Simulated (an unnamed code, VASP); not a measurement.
# Two plane-wave programs on NaHF2

Contents of INCAR:

```
PREC     = Accurate       # precision mode
ENCUT    = 520            # plane-wave cutoff, eV
EDIFF    = 1E-6           # SCF threshold, eV
ISMEAR   = 0              # smearing method
SIGMA    = 0.05           # smearing width, eV
LREAL    = False          # projectors in reciprocal space
LASPH    = True           # aspherical terms in the spheres
NELM     = 80             # most SCF steps
ALGO     = Normal         # electronic algorithm
ISIF     = 2              # what is computed and relaxed
LWAVE    = False          # write WAVECAR
LCHARG   = False          # write CHGCAR
GGA      = PS             # functional
IVDW     = 12             # dispersion correction
NBANDS   = 19             # bands
```

The input KPOINTS:

```
Automatic mesh
0
Gamma
  9 9 9
```

The input POSCAR:

```
NaHF2
1.0
    1.7538500000      1.0125857696      4.5691544269
   -1.7538500000      1.0125857696      4.5691544269
    0.0000000000     -2.0251715392      4.5691544269
Na H F
1 1 2
Direct
    0.0000000000      0.0000000000      0.0000000000
    0.5000000000      0.5000000000      0.5000000000
    0.4168825606      0.4168825606      0.4168825606
    0.5831174394      0.5831174394      0.5831174394
```

Input for the unnamed code:

```yaml
crystal:
  lattice:
    - [1.75385, 1.0125857696, 4.5691544269]
    - [-1.75385, 1.0125857696, 4.5691544269]
    - [0.0, -2.0251715392, 4.5691544269]
  atoms:
    - { symbol: Na, position: [0.0, 0.0, 0.0] }
    - { symbol: H, position: [0.5, 0.5, 0.5] }
    - { symbol: F, position: [0.4168825606, 0.4168825606, 0.4168825606] }
    - { symbol: F, position: [0.5831174394, 0.5831174394, 0.5831174394] }
basis:
  ecutwfc: 520.0
kpoints:
  mp_grid: { grid: [9, 9, 9] }
hamiltonian:
  xc: pbesol
  pseudopotentials: { kind: paw }
  dispersion: d3bj
scf:
  occupations: { method: gaussian, width: 0.05 }
output:
  forces: true
  stress: true
  eigenvalues: true
  write_density: true
  write_potential: true
  elf: true
  volumetric_format: npy
```

Alike in both runs: task single point; functional PBEsol; dispersion D3(BJ); k mesh 9 × 9 × 9; occupations gaussian, width 0.05 eV; no spin polarisation.

```csv
,VASP,unnamed code
version,VASP 6.6.1,unnamed code
potentials or method,"VASP PAW PBE potentials, release 64 (Na_pv, H, F)","scalar-relativistic, plane waves, PAW"
plane-wave cutoff (eV),520,520
valence electrons in the cell,22,24
```

The unnamed code gave:

- gap on the k mesh at the Fermi level (eV): 6.86
- least direct gap on the mesh (eV): 7.00
- pressure (GPa): -1.2
- traceless stress, the component that is largest in VASP (GPa): 0.54
- rms of the force components (eV/Å): 0.039

Q: Estimate VASP's values.

A: gap on the k mesh at the Fermi level (eV): 6.84; least direct gap on the mesh (eV): 6.99; pressure (GPa): -1.2; traceless stress, the component that is largest in VASP (GPa): 1.00; rms of the force components (eV/Å): 0.068.

VASP's potentials were made for PBE, not for PBEsol. Atom by atom the forces differ by 0.029 eV/Å (rms over components). VASP's potentials hold 22 valence electrons a cell and the unnamed code's 24, so a difference there can come from the potentials and not from the codes.

Time and hardware:

|  | unnamed code | VASP |
| --- | --- | --- |
| wall time | 11 s | not given |
| run on | 1 thread | 1 core |
| processor | Arm Neoverse N1 | virtual AMD Turin |
| launch command | `dft run input.yaml --threads 1 --pin off --max-ram 2048MiB --backend cpu --events-out ev --progress --plain --runs-dir out` | `mpirun -np 1 vasp_std > vasp.out` |

Each run was timed once on a shared host, so it is rough. A time includes anything else that the run computed. The unnamed code was a development build. These times show the scale of the cost.
